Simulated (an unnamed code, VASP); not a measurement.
## HfWC2 in VASP and in the unnamed code

```
Hf W C
1.0
     1.58808    0.91688    5.21307
    -1.58808    0.91688    5.21307
     0.00000   -1.83376    5.21307
Hf W C
1 1 2
Direct
  0.00000 0.00000 0.00000
  0.50000 0.50000 0.50000
  0.24575 0.24575 0.24575
  0.75425 0.75425 0.75425
```

Alike in both runs: task single point; functional LDA; k mesh 13 × 13 × 13; no spin polarisation.

|  | VASP | unnamed code |
| --- | --- | --- |
| version | VASP 6.6.1 | unnamed code |
| potentials or method | VASP PAW LDA potentials, release 64 (Hf_pv, W_sv, C), cutoff 600 eV | plane waves, PAW |
| occupations | fermi-dirac, width 0.1 eV | fermi-dirac |
| valence electrons in the cell | 32 | 48 |

The unnamed code gave:

- pressure (GPa): -14.2
- traceless stress, the component that is largest in VASP (GPa): -0.35

Task: What did VASP give for the same quantities?

Result: Pressure (GPa): -13.5; traceless stress, the component that is largest in VASP (GPa): -0.41.

LDA's correlation is that of Perdew and Zunger in VASP and of Perdew and Wang (1992) in the unnamed code. VASP's potentials hold 32 valence electrons a cell and the unnamed code's 48, so a difference there can come from the potentials and not from the codes.

Spin-orbit coupling is off throughout.

How long it took:

- unnamed code: 25 s of wall time on 1 thread of an Arm Neoverse V1.

Each time is that of a single run on a shared host, so it is rough. A time includes anything else that the run computed. The unnamed code was a development build.
